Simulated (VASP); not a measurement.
As3Ru, 4 atoms in the cell. Symmetry: Pm-3m, No. 221, cubic system. Conventional cell: a = 4.082 Å, b = 4.082 Å, c = 4.082 Å, α = 90.00°, β = 90.00°, γ = 90.00°. As (site symmetry 4/mmm) has 8 As at 2.89 Å and 4 Ru at 2.89 Å within 3.8 Å. Ru (site symmetry m-3m) has 12 As at 2.89 Å within 3.8 Å. The cell was generated, and may not be a known phase.

* Program: VASP 6.6.1
* Task: single point
* Functional: PBE
* Potentials or basis: VASP PAW PBE potentials, release 64 (As, Ru_pv)
* Cutoff: 500 eV
* k mesh: 4 × 4 × 4
* Occupations: gaussian, width 0.1 eV
* Spin: no spin polarisation
* Dipole correction: no
* Further INCAR settings: ALGO = Normal; EDIFF = 1e-06; NBANDS = 22

Potentials or basis: VASP PAW PBE potentials, release 64 (As, Ru_pv).

Command:

```bash
$ cat potpaw_PBE.64/As/POTCAR potpaw_PBE.64/Ru_pv/POTCAR > POTCAR
$ mpirun -np 1 vasp_std > vasp.out
```

Hardware: 1 thread of Intel Xeon 8481C, on a shared host.

Task: How long does it take, and how much memory?

Result: It took 20 s on 1 thread of Intel Xeon 8481C (shared host), peak memory 0.17 GiB. Counts: scf iterations 12, k points 10.
